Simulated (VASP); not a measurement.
A run of VASP 6.6.1:

The input INCAR:

```
SYSTEM = C
PREC = Accurate ; ENCUT = 520
EDIFF = 1E-7 ; ISMEAR = 0
SIGMA = 0.15 ; LREAL = .FALSE.
LASPH = .TRUE. ; NELM = 100
ALGO = Normal ; ISIF = 2
LWAVE = .FALSE. ; LCHARG = .FALSE.
GGA = PS ; IVDW = 12
NBANDS = 16
```

Contents of KPOINTS:

```
Automatic mesh
0
G
  21 21 8
  0 0 0
```

POSCAR

```
C
1.0
    2.4543614205      0.0000000000      0.0000000000
   -1.2271807103      2.1255393402      0.0000000000
    0.0000000000      0.0000000000      5.9660617410
C
4
Direct
    0.0000000000      0.0000000000      0.0025000000
    0.0000000000      0.0000000000      0.5025000000
    0.3333333333      0.6666666667      0.0025000000
    0.6666666667      0.3333333333      0.5025000000
```

Potentials or basis: VASP PAW PBE potentials, release 64 (C).

The run is started by

```console
$ cat potpaw_PBE.64/C/POTCAR > POTCAR
$ mpirun -np 1 vasp_std > vasp.out
```

Hardware: 1 thread of AMD EPYC 7R13 Processor (Zen 3), on a shared host.

How long does it take, and how much memory?

Wall time 72 s on 1 thread of AMD EPYC 7R13 Processor (Zen 3) (shared host), peak memory 0.18 GiB. Counts: scf iterations 13, k points 240.
